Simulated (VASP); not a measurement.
Wanted: the native input for a VASP 6.6.1 run.

```
Task                   : single point
Functional             : r2SCAN
Potentials or basis    : VASP PAW PBE potentials, release 64 (Ce, O)
Cutoff                 : 520 eV
k mesh                 : 8 × 8 × 8
Occupations            : gaussian, width 0.05 eV
Spin                   : no spin polarisation
Dipole correction      : no
Further INCAR settings : ALGO = Normal; EDIFF = 1e-06; NBANDS = 19
```

CeO2:

```xyz
3
Lattice="0.0000 2.7187 2.7187 2.7187 0.0000 2.7187 2.7187 2.7187 0.0000" Properties=species:S:1:pos:R:3 pbc="T T T"
Ce    0.0000    0.0000    0.0000
O     1.3593    1.3593    1.3593
O     4.0780    4.0780    4.1280
```

This cell differs from its parent crystal: atom 3 (O) moved 0.05 Å along z.

One way to write it, as run:

POSCAR

```
CeO2
1.0
    0.0000000000      2.7186832541      2.7186832541
    2.7186832541      0.0000000000      2.7186832541
    2.7186832541      2.7186832541      0.0000000000
Ce O
1 2
Direct
    0.0000000000      0.0000000000      0.0000000000
    0.2500000000      0.2500000000      0.2500000000
    0.7591956281      0.7591956281      0.7408043719
```

INCAR.step1

```
PREC = Accurate ; ENCUT = 520
ISMEAR = 0 ; SIGMA = 0.05
LREAL = False ; LASPH = True
NELM = 60 ; NBANDS = 19
GGA = PE ; ALGO = Normal
EDIFF = 1E-4 ; LWAVE = True
LCHARG = False
```

INCAR.step2

```
PREC = Accurate ; ENCUT = 520
EDIFF = 1E-6 ; ISMEAR = 0
SIGMA = 0.05 ; LREAL = False
LASPH = True ; NELM = 60
ALGO = Normal ; ISIF = 2
LWAVE = False ; LCHARG = False
METAGGA = R2SCAN ; LMIXTAU = True
NBANDS = 19 ; ISTART = 1
```

KPOINTS

```
regular mesh
0
Gamma
  8 8 8
```

Potentials or basis: VASP PAW PBE potentials, release 64 (Ce, O).

The run is started by

```console
$ cat potpaw_PBE.64/Ce/POTCAR potpaw_PBE.64/O/POTCAR > POTCAR
$ cp INCAR.step1 INCAR
$ mpirun -np 1 vasp_std > vasp.out
$ cp INCAR.step2 INCAR
$ mpirun -np 1 vasp_std > vasp.out
```

Results of the run:

| Item | Value |
| --- | --- |
| Pressure | -0.1 GPa |
| Largest force | 0.365 eV/Å |
| Band gap on the k mesh | 2.14 eV (least direct gap 2.27 eV) |

Caveat: the cell differs from its parent crystal (atom 3 (O) moved 0.05 Å along z); the PAW data sets were made with another functional, which shifts forces and pressure a little; spin-orbit coupling is left out, which moves the levels of the heavy elements.

Wall time 3.7 min on 1 thread of AMD EPYC 9R45 96-Core Processor (Zen 5) (shared host), peak memory 0.21 GiB.
